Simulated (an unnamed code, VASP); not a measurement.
## One calculation of Si2Br3, two programs

```xyz
5
Lattice="5.7825 0.0000 0.0000 0.0000 5.7825 0.0000 0.0000 0.0000 5.0672" Properties=species:S:1:pos:R:3 pbc="T T T"
Si    0.0000    0.0000    2.5336
Si    2.8912    2.8912    2.5336
Br    0.0000    0.0000    0.0000
Br    0.0000    2.8912    0.0000
Br    2.8912    0.0000    0.0000
```

Alike in both runs: functional PBE; k mesh 4 × 4 × 2; occupations gaussian, width 0.1 eV; no spin polarisation.

The unnamed code relaxed the structure, and its values are those at the end. VASP's run is a single point on that final structure, the one shown.

```csv
,VASP,unnamed code
version,VASP 6.6.1,unnamed code
potentials or method,"VASP PAW PBE potentials, release 64 (Si, Br)","scalar-relativistic, plane waves, PAW"
plane-wave cutoff (eV),520,420
valence electrons in the cell,29,29
```

```tsv
	VASP	unnamed code	unnamed code less VASP
gap on the k mesh at the Fermi level (eV)	none	none	-
pressure (GPa)	0.1	0.1	-0.01
```

A gap of «none» marks a metal or a gap that the smearing closes.

The k mesh is coarse, so the values compare programs but aren't converged.

Run times:

- unnamed code: 120 s of wall time on 1 thread of an Intel Xeon at 2.5 GHz (Skylake/Cascade Lake), started by `dft run input.yaml --threads 1 --pin off --max-ram 2560MiB --backend cpu --events-out ev --progress --plain --runs-dir out`.

Each run was timed once on a host shared with other jobs, which can slow it. The unnamed code's time covers its whole relaxation, of 20 steps. The unnamed code was a development build.
